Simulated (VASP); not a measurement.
# Cu3Sn (P6_3/mmc) in VASP: relaxation of cell and atoms with LDA

Aim: the relaxation of cell and atoms of Cu3Sn with LDA.

All numbers are computed with VASP 6.6.1; they aren't measurements. Logs are shortened: lines on timing, memory, paths and dates and some standing lists are left out, and cuts for length are marked.

**1. The cell of the first run**

The structure is hexagonal, space group P6_3/mmc (No. 194). The conventional cell has a = 5.507 Å, b = 5.507 Å, c = 4.273 Å, α = 90.00°, β = 90.00°, γ = 120.00°. Within 3.4 Å of Cu (site symmetry mm2) lie 8 Cu at 2.57 to 2.93 Å and 4 Sn at 2.73 to 2.76 Å. Sn (site symmetry -6m2) has 12 Cu at 2.73 to 2.76 Å within 3.6 Å.

**2. Relaxation of cell and atoms, LDA**

File INCAR:

```
SYSTEM = Cu3Sn
ALGO = Normal
EDIFF = 1E-6
EDIFFG = -0.002
ENCUT = 600
IBRION = 2
ISIF = 3
ISMEAR = 0
LASPH = .TRUE.
LCHARG = .FALSE.
LREAL = .FALSE.
LWAVE = .FALSE.
NELM = 100
NSW = 100
PREC = Accurate
SIGMA = 0.1
```

File KPOINTS:

```
k-points
0
G
  9 9 8
  0 0 0
```

File POSCAR:

```
Cu3Sn
1.0
    5.5067939600      0.0000000000      0.0000000000
   -2.7533969800      4.7690234600      0.0000000000
    0.0000000000      0.0000000000      4.2726883800
Cu Sn
6 2
Direct
    0.1557728600      0.8442271400      0.7500000000
    0.3115457200      0.1557728600      0.2500000000
    0.8442271400      0.6884542800      0.2500000000
    0.1557728600      0.3115457200      0.7500000000
    0.6884542800      0.8442271400      0.7500000000
    0.8442271400      0.1557728600      0.2500000000
    0.3333333300      0.6666666700      0.2500000000
    0.6666666700      0.3333333300      0.7500000000
```

Potentials or basis: VASP PAW LDA potentials, release 64 (Cu, Sn_d).

Run with:

```console
cat potpaw_LDA.64/Cu/POTCAR potpaw_LDA.64/Sn_d/POTCAR > POTCAR
mpirun -np 1 vasp_std > vasp.out
```

OUTCAR:

```text
SYSTEM = Cu3Sn
   EDIFF = 1E-6
   EDIFFG = -0.002
   ENCUT = 600
   IBRION = 2
   ISIF = 3
   ISMEAR = 0
   LASPH = .TRUE.
   LREAL = .FALSE.
   NELM = 100
   NSW = 100
   PREC = Accurate

 ion  position               nearest neighbor table
   1  0.156  0.844  0.750-   4 2.57   5 2.57   2 2.60   2 2.60   3 2.60   3 2.60   7 2.73   7 2.73
                             8 2.76   8 2.76
   2  0.312  0.156  0.250-   3 2.57   6 2.57   1 2.60   1 2.60   4 2.60   4 2.60   8 2.73   8 2.73
                             7 2.76   7 2.76
   3  0.844  0.688  0.250-   2 2.57   6 2.57   5 2.60   1 2.60   1 2.60   5 2.60   8 2.73   8 2.73
                             7 2.76   7 2.76
   4  0.156  0.312  0.750-   1 2.57   5 2.57   2 2.60   6 2.60   2 2.60   6 2.60   7 2.73   7 2.73
                             8 2.76   8 2.76
   5  0.688  0.844  0.750-   4 2.57   1 2.57   6 2.60   6 2.60   3 2.60   3 2.60   7 2.73   7 2.73
                             8 2.76   8 2.76
   6  0.844  0.156  0.250-   3 2.57   2 2.57   5 2.60   5 2.60   4 2.60   4 2.60   8 2.73   8 2.73
                             7 2.76   7 2.76
   7  0.333  0.667  0.250-   1 2.73   1 2.73   4 2.73   4 2.73   5 2.73   5 2.73   2 2.76   3 2.76
                             6 2.76   6 2.76   2 2.76   3 2.76
   8  0.667  0.333  0.750-   6 2.73   6 2.73   3 2.73   3 2.73   2 2.73   2 2.73   5 2.76   4 2.76
                             1 2.76   1 2.76   5 2.76   4 2.76

  LATTYP: Found a hexagonal cell.
 ALAT       =     5.5067939600
 C/A-ratio  =     0.7758939977

  Lattice vectors:

 A1 = (   5.5067939600,   0.0000000000,   0.0000000000)
 A2 = (  -2.7533969800,   4.7690234600,   0.0000000000)
 A3 = (   0.0000000000,   0.0000000000,   4.2726883800)

Analysis of symmetry for initial positions (statically):
=====================================================================
 Subroutine PRICEL returns:
 Original cell was already a primitive cell.

 Routine SETGRP: Setting up the symmetry group for a
 hexagonal supercell.

 Subroutine GETGRP returns: Found 24 space group operations
 (whereof 12 operations were pure point group operations)
 out of a pool of 24 trial point group operations.

The static configuration has the point symmetry D_3d.
 The point group associated with its full space group is D_6h.

Analysis of symmetry for dynamics (positions and initial velocities):
=====================================================================
 Subroutine PRICEL returns:
 Original cell was already a primitive cell.

 Routine SETGRP: Setting up the symmetry group for a
 hexagonal supercell.

 Subroutine GETGRP returns: Found 24 space group operations
 (whereof 12 operations were pure point group operations)
 out of a pool of 24 trial point group operations.

The dynamic configuration has the point symmetry D_3d.
 The point group associated with its full space group is D_6h.

 Subroutine INISYM returns: Found 24 space group operations
 (whereof 12 operations are pure point group operations),
 and found     1 'primitive' translations

----------------------------------------------------------------------------------------

                                     Primitive cell

  volume of cell :     112.2095

  direct lattice vectors                    reciprocal lattice vectors
     5.506793960  0.000000000  0.000000000     0.181593865  0.104843267  0.000000000
    -2.753396980  4.769023460  0.000000000     0.000000000  0.209686534  0.000000000
     0.000000000  0.000000000  4.272688380     0.000000000  0.000000000  0.234044684

  length of vectors
     5.506793960  5.506793958  4.272688380     0.209686534  0.209686534  0.234044684

  position of ions in fractional coordinates (direct lattice)
     0.155772860  0.844227140  0.750000000
     0.311545720  0.155772860  0.250000000
     0.844227140  0.688454280  0.250000000
     0.155772860  0.311545720  0.750000000
     0.688454280  0.844227140  0.750000000
     0.844227140  0.155772860  0.250000000
     0.333333330  0.666666670  0.250000000
     0.666666670  0.333333330  0.750000000

  ion indices of the primitive-cell ions
   primitive index   ion index
                 1           1
                 2           2
                 3           3
                 4           4
                 5           5
                 6           6
                 7           7
                 8           8

----------------------------------------------------------------------------------------

 KPOINTS: k-points

Automatic generation of k-mesh.
 Grid dimensions read from file:
 generate k-points for:    9    9    8

 Generating k-lattice:

  Cartesian coordinates                     Fractional coordinates (reciprocal lattice)
     0.020177096  0.011649252  0.000000000     0.111111111  0.000000000  0.000000000
     0.000000000  0.023298504  0.000000000     0.000000000  0.111111111  0.000000000
     0.000000000  0.000000000  0.029255585     0.000000000  0.000000000  0.125000000

  Length of vectors
     0.023298504  0.023298504  0.029255585

  Shift w.r.t. Gamma in fractional coordinates (k-lattice)
     0.000000000  0.000000000  0.000000000

 Subroutine IBZKPT returns following result:
 ===========================================

 Found     60 irreducible k-points:

 Following reciprocal coordinates:
            Coordinates               Weight
  0.000000  0.000000  0.000000      1.000000
  0.111111  0.000000  0.000000      6.000000
  0.222222  0.000000  0.000000      6.000000
  0.333333  0.000000  0.000000      6.000000
  0.444444  0.000000  0.000000      6.000000
  0.111111  0.111111  0.000000      6.000000
[... 16 lines left out ...]
  0.333333  0.222222  0.125000     24.000000
  0.333333  0.333333  0.125000      4.000000
 [... further k-points ...]
   k-points           NKPTS =     60   k-points in BZ     NKDIM =     60   number of bands    NBANDS=     56
   number of dos      NEDOS =    301   number of ions     NIONS =      8
   total plane-waves  NPLWV =  82944
   dimension x,y,z NGX =    48 NGY =   48 NGZ =   36
   dimension x,y,z NGXF=    96 NGYF=   96 NGZF=   72
   ions per type =               6   2
   NGX,Y,Z   is equivalent  to a cutoff of  14.49, 14.49, 14.01 a.u.
   NGXF,Y,Z  is equivalent  to a cutoff of  28.98, 28.98, 28.01 a.u.
 SYSTEM =  Cu3Sn
   PREC   = accura    normal or accurate (medium, high low for compatibility)
   ISTART =      0    job   : 0-new  1-cont  2-samecut
   ICHARG =      2    charge: 1-file 2-atom 10-const
   ISPIN  =      1    spin polarized calculation?
   LNONCOLLINEAR =      F non collinear calculations
   LSORBIT =      F    spin-orbit coupling
   LASPH  =      T    aspherical Exc in radial PAW
   ENCUT  =  600.0 eV  44.10 Ry    6.64 a.u.  11.00 11.00  8.53*2*pi/ulx,y,z
   NELM   =    100;   NELMIN=  2; NELMDL= -5     # of ELM steps
   EDIFF  = 0.1E-05   stopping-criterion for ELM
   LREAL  =      F    real-space projection
   EDIFFG = -.2E-02   stopping-criterion for IOM
   NSW    =    100    number of steps for IOM
   IBRION =      2    ionic relax: 0-MD 1-quasi-New 2-CG
   NFREE  =      1    steps in history (QN), initial steepest desc. (CG)
   ISIF   =      3    stress and relaxation
   ISYM   =      2    0-nonsym 1-usesym 2-fastsym
   POTIM  = 0.5000    time-step for ionic-motion
   TEBEG  =    0.0;   TEEND  =   0.0 temperature during run
   PSTRESS=    0.0 pullay stress
   NELECT =      94.0000    total number of electrons
   NUPDOWN=      -1.0000    fix difference up-down
   EMIN   =  10.00;   EMAX   =-10.00  energy-range for DOS
   EFERMI =   0.00;   METHOD = LEGACY
   ISMEAR =     0;   SIGMA  =   0.10  broadening in eV -4-tet -1-fermi 0-gaus
   EFERMI_NEDOS =   21; number of points for ismear=-14 and -15
   IALGO  =     38    algorithm
   IMIX   =      4    mixing-type and parameters
     AMIX     =   0.40;   BMIX     =  1.00
     AMIX_MAG =   1.60;   BMIX_MAG =  1.00
  volume/ion in A,a.u.               =      14.03        94.65
  Fermi-wavevector in a.u.,A,eV,Ry     =   1.543267  2.916351 32.404611  2.381672
  Thomas-Fermi vector in A             =   2.648954
   LORBIT       =      0    0 simple, 1 ext, 2 COOP (PROOUT), +10 PAW based schemes
   GGA     = CA    functional components
   LHFCALC =     F    Hartree Fock is set to
   AEXX    =    0.0000 exact exchange contribution
   IVDW    =     0    specifies the selected vdW correction
   LEPSILON=     F    determine dielectric tensor
   LRPA    =     F    only Hartree local field effects (RPA)
 conjugate gradient relaxation of ions
 non-spin polarized calculation
 Gauss-broadening in eV      SIGMA  =   0.10
  energy-cutoff  :      600.00
  volume of cell :      112.21
 maximum number of plane-waves:      3774
 NGX is ok and might be reduce to    48

--------------------------------------- Ionic step        1  -------------------------------------------

 number of electron      93.9999955 magnetization

 Free energy of the ion-electron system (eV)
  ---------------------------------------------------
  ext. energy  EPLUGINS =         0.00000000
  ---------------------------------------------------
  free energy    TOTEN  =       -37.24434915 eV

  energy without entropy =      -37.23588121  energy(sigma->0) =      -37.24011518

------------------------ aborting loop because EDIFF is reached ----------------------------------------

  FORCE on cell =-STRESS in cart. coord.  units (eV):
  Direction    XX          YY          ZZ          XY          YZ          ZX
  --------------------------------------------------------------------------------------
  -------------------------------------------------------------------------------------
  Total       -4.1008996     -4.1008996     -4.5513958      0.0000000     -0.0000000      0.0000000
  in kB      -58.5544914    -58.5544913    -64.9868796      0.0000000     -0.0000000      0.0000000
  external PRESSURE =     -60.6986208 kB  Pullay stress =       0.0000000 kB
[... 27 lines left out ...]
  energy  without entropy=      -37.2358812096  energy(sigma->0) =      -37.24011518

--------------------------------------- Ionic step        2  -------------------------------------------

 number of electron      94.0000038 magnetization

 E-fermi :  10.2425     XC(G=0): -13.1299

 val. band max:       10.2288884156   @ k =   0.3333   0.3333   0.1250
 cond. band min:      10.2623307693   @ k =   0.3333   0.2222   0.1250
 fundamental gap:      0.0334423537
 Fermi energy:        10.2424574441

 k-point     1 :       0.0000    0.0000    0.0000
  band No.  band energies     occupation
      1     -11.3673      2.00000
      2     -11.3532      2.00000
      3     -11.3532      2.00000
      4     -11.3424      2.00000
      5     -11.3424      2.00000
      6     -11.3340      2.00000
[... 1405 lines left out ...]
     55      16.5166      0.00000
     56      17.1337      0.00000

 [... further k-points ...]
[... 5 lines left out ...]
  --------------------------------------------------------------------------------------
  -------------------------------------------------------------------------------------
  Total        3.2301507      3.2301507      3.4830976      0.0000000      0.0000000      0.0000000
  in kB       49.8586380     49.8586379     53.7629710      0.0000000      0.0000000      0.0000000
  external PRESSURE =      51.1600823 kB  Pullay stress =       0.0000000 kB
[... 279 lines left out ...]
  energy  without entropy=      -37.3327798502  energy(sigma->0) =      -37.33688814

--------------------------------------- Ionic step        9  -------------------------------------------

 number of electron      94.0000071 magnetization

 Free energy of the ion-electron system (eV)
  ---------------------------------------------------
  ext. energy  EPLUGINS =         0.00000000
  ---------------------------------------------------
  free energy    TOTEN  =       -37.34099694 eV

  energy without entropy =      -37.33276870  energy(sigma->0) =      -37.33688282

 E-fermi :   9.7435     XC(G=0): -12.9415

 val. band max:        9.7087768671   @ k =   0.3333   0.1111   0.3750
 cond. band min:       9.7549694349   @ k =   0.3333   0.1111   0.0000
 fundamental gap:      0.0461925678
 Fermi energy:         9.7434805515

 k-point     1 :       0.0000    0.0000    0.0000
  band No.  band energies     occupation
      1     -11.7988      2.00000
      2     -11.7866      2.00000
      3     -11.7866      2.00000
      4     -11.7771      2.00000
      5     -11.7771      2.00000
      6     -11.7697      2.00000
[... 1405 lines left out ...]
     55      15.8342      0.00000
     56      16.5154      0.00000

 [... further k-points ...]
[... 5 lines left out ...]
  --------------------------------------------------------------------------------------
  -------------------------------------------------------------------------------------
  Total       -0.0039321     -0.0039321      0.0073040      0.0000000      0.0000000     -0.0000000
  in kB       -0.0587308     -0.0587308      0.1090951      0.0000000      0.0000000     -0.0000000
  external PRESSURE =      -0.0027889 kB  Pullay stress =       0.0000000 kB
[... 23 lines left out ...]
  FREE ENERGIE OF THE ION-ELECTRON SYSTEM (eV)
  ---------------------------------------------------
  free  energy   TOTEN  =       -37.3409969360 eV

  energy  without entropy=      -37.3327686984  energy(sigma->0) =      -37.33688282

 reached required accuracy - stopping structural energy minimisation
```

Wall time 40 min (1 thread of Intel Xeon Platinum 8488C (Sapphire Rapids), shared host); peak memory 0.49 GiB.

What came out:

| Property | Result |
| --- | --- |
| Free energy | -37.3410 eV |
| Relaxed volume | 13.41 Å³/atom |
| Relaxed cell | a = 5.430 Å, b = 5.430 Å, c = 4.201 Å, α = 90.00°, β = 90.00°, γ = 120.00° |
| Space group after relaxing (to 0.1 Å) | P6_3/mmc (No. 194) |
| Energy gained by relaxing | 12.1 meV/atom |
| Ionic steps | 9 |
| Pressure after relaxing | 0.0 GPa |
| Band gap on the k mesh | zero (bands 47 and 48 overlap by 3.04 eV) |

Step by step:
```csv
step,energy change (eV),largest force (eV/Å),pressure (GPa),volume (Å³)
1,0.0000,0.0972,-6.07,112.21
2,-0.0419,0.0711,5.12,103.80
3,-0.0966,0.0079,-0.12,107.32
4,-0.0966,0.0059,0.09,107.22
5,-0.0966,0.0062,-0.12,107.33
6,-0.0966,0.0064,-0.03,107.27
7,-0.0966,0.0047,-0.04,107.27
8,-0.0966,0.0023,-0.03,107.27
9,-0.0966,0.0009,0.00,107.27
```

Final structure:
```cif
data_structure
_symmetry_space_group_name_H-M 'P 1'
_symmetry_Int_Tables_number 1
_cell_length_a 5.4298
_cell_length_b 5.4298
_cell_length_c 4.2011
_cell_angle_alpha 90.000
_cell_angle_beta 90.000
_cell_angle_gamma 120.000
_cell_volume 107.27
loop_
_atom_site_label
_atom_site_type_symbol
_atom_site_fract_x
_atom_site_fract_y
_atom_site_fract_z
_atom_site_occupancy
Cu1 Cu 0.15538 0.84462 0.75000 1
Cu2 Cu 0.31076 0.15538 0.25000 1
Cu3 Cu 0.84462 0.68924 0.25000 1
Cu4 Cu 0.15538 0.31076 0.75000 1
Cu5 Cu 0.68924 0.84462 0.75000 1
Cu6 Cu 0.84462 0.15538 0.25000 1
Sn1 Sn 0.33333 0.66667 0.25000 1
Sn2 Sn 0.66667 0.33333 0.75000 1
```

Caveat: spin-orbit coupling is left out, which moves the levels of the heavy elements.

The gap in the log of VASP goes by the Fermi energy; the results here count the filled bands.